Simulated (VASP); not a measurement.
## FeBrO: single point with PBE

Crystal: FeBrO.

```xyz
6
Lattice="3.7186 0.0000 0.0000 0.0000 3.4240 0.0000 0.0000 0.0000 8.3749" Properties=species:S:1:pos:R:3 pbc="T T T"
Fe    0.9296    2.5680    0.9279
Fe    2.7889    0.8560    7.4469
O     0.9296    0.8560    7.9142
O     2.7889    2.5680    0.4606
Br    0.9296    0.8560    2.7470
Br    2.7889    2.5680    5.6279
```

- Program: VASP 6.6.1
- Task: single point
- Functional: PBE
- Potentials or basis: VASP PAW PBE potentials, release 64 (Fe, O, Br)
- Cutoff: 520 eV
- k mesh: 5 × 5 × 2, shifted
- Occupations: fermi-dirac, width 0.0217 eV
- Spin: non-collinear spin, typed start, spin-orbit coupling
- Starting moments: [[4.0, 0.0, 0.0], [4.0, 0.0, 0.0], [0.0, 0.0, 0.0], [0.0, 0.0, 0.0], [0.0, 0.0, 0.0], [0.0, 0.0, 0.0]] μB

The pressure is 1.3 GPa, the largest force is 0.372 eV/Å and the net moment is 8.46 μB per cell. The valence electrons inside the program's atomic spheres are Fe 6.78; O 4.98; Br 4.86.

Forces in eV/Å, atoms in the order of the input:
```
Fe   0.000  0.000 -0.372
Fe   0.000  0.000  0.372
O    0.000  0.000 -0.065
O    0.000  0.000  0.065
Br   0.000  0.000  0.057
Br   0.000  0.000 -0.057
```

Stress tensor (GPa, compression positive):
```
1.73 0.00 0.00
0.00 0.86 0.00
0.00 0.00 1.41
```

Moments on the atoms (μB; x, y, z):
```
Fe  3.53 0.00 0.00
Fe  3.53 0.00 0.00
O   0.24 0.00 0.00
O   0.24 0.00 0.00
Br  0.25 0.00 0.00
Br  0.25 0.00 0.00
```

Run time: 16 min on 1 thread of Oxide Virtual Turin-like Processor, with other jobs on the host, peak memory 0.47 GiB.

Caveat: the k points lie up to 0.38 Å⁻¹ apart; this functional lacks dispersion, which binds layers or chains, so the pressure and a relaxed spacing across them are unreliable.
